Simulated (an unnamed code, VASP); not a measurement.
# Zn2CdS3: VASP beside the unnamed code

INCAR

```
SYSTEM = Zn2CdS3
PREC = Accurate ; ENCUT = 520
EDIFF = 1E-7 ; ISMEAR = 0
SIGMA = 0.1 ; LREAL = .False.
LASPH = .True. ; NELM = 60
ALGO = Normal ; ISIF = 2
LWAVE = .False. ; LCHARG = .False.
GGA = PE ; NBANDS = 66
```

KPOINTS

```
Automatic mesh
0
Gamma
  4 4 4
  0 0 0
```

File POSCAR:

```
Zn2CdS3
1.0
   -3.9443626520      3.9443626520      0.0000000000
    3.9443626520      3.9443626520      0.0000000000
    1.9721813260     -1.9721813260     -8.4779021662
Zn Cd S
4 2 6
Direct
    0.3279832458      1.0000000000      0.6559664916
    0.8279832458      0.5000000000      0.6559664916
    0.6720167542      1.0000000000      0.3440335084
    0.1720167542      0.5000000000      0.3440335084
    0.0000000000      0.0000000000      0.0000000000
    0.5000000000      0.5000000000      0.0000000000
    0.1553844305      0.2500000000      0.8107688610
    0.6553844305      0.7500000000      0.8107688610
    0.5000000000      0.2500000000      0.5000000000
    0.0000000000      0.7500000000      0.5000000000
    0.8446155695      0.2500000000      0.1892311390
    0.3446155695      0.7500000000      0.1892311390
```

Input for the unnamed code:

```yaml
crystal:
  lattice:
    - [-3.944362652, 3.944362652, 0.0]
    - [3.944362652, 3.944362652, 0.0]
    - [1.972181326, -1.972181326, -8.4779021662]
  atoms:
    - { symbol: Zn, position: [0.3279832458, 1.0, 0.6559664916] }
    - { symbol: Zn, position: [0.8279832458, 0.5, 0.6559664916] }
    - { symbol: Zn, position: [0.6720167542, 1.0, 0.3440335084] }
    - { symbol: Zn, position: [0.1720167542, 0.5, 0.3440335084] }
    - { symbol: Cd, position: [0.0, 0.0, 0.0] }
    - { symbol: Cd, position: [0.5, 0.5, 0.0] }
    - { symbol: S, position: [0.1553844305, 0.25, 0.810768861] }
    - { symbol: S, position: [0.6553844305, 0.75, 0.810768861] }
    - { symbol: S, position: [0.5, 0.25, 0.5] }
    - { symbol: S, position: [0.0, 0.75, 0.5] }
    - { symbol: S, position: [0.8446155695, 0.25, 0.189231139] }
    - { symbol: S, position: [0.3446155695, 0.75, 0.189231139] }
basis:
  ecutwfc: 420
kpoints:
  mp_grid: { grid: [4, 4, 4] }
hamiltonian:
  xc: pbe
scf:
  occupations: { method: gaussian, width: 0.1 }
  lower_state_search: "off"
output:
  forces: true
  stress: true
  eigenvalues: true
```

Alike in both runs: task single point; functional PBE; k mesh 4 × 4 × 4; occupations gaussian, width 0.1 eV; no spin polarisation.

|  | VASP | unnamed code |
| --- | --- | --- |
| version | VASP 6.6.1 | unnamed code |
| potentials or method | VASP PAW PBE potentials, release 64 (Zn, Cd, S) | scalar-relativistic, plane waves, PAW |
| plane-wave cutoff (eV) | 520 | 420 |
| valence electrons in the cell | 108 | 124 |

The unnamed code gave:

```
gap on the k mesh at the Fermi level (eV) : 1.54
least direct gap on the mesh (eV)         : 1.54
pressure (GPa)                            : 0.0
rms of the force components (eV/Å)        : 0.001
```

Task: Estimate VASP's values.

Result: gap on the k mesh at the Fermi level (eV): 1.54; least direct gap on the mesh (eV): 1.54; pressure (GPa): 0.2; rms of the force components (eV/Å): 0.007.

Atom by atom the forces differ by 0.008 eV/Å (rms over components). VASP's potentials hold 108 valence electrons a cell and the unnamed code's 124, so a difference there can come from the potentials and not from the codes.

Time and hardware:

- unnamed code: 19 s of wall time on 1 thread of an Intel Xeon Platinum 8488C (Sapphire Rapids), started by `dft run input.yaml --threads 1 --pin off --max-ram 2560MiB --backend cpu --events-out ev --progress --plain --runs-dir out`.

Each time is that of a single run on a host shared with other jobs, which can slow it. A time includes anything else that the run computed. The unnamed code was a development build. These times show the scale of the cost.
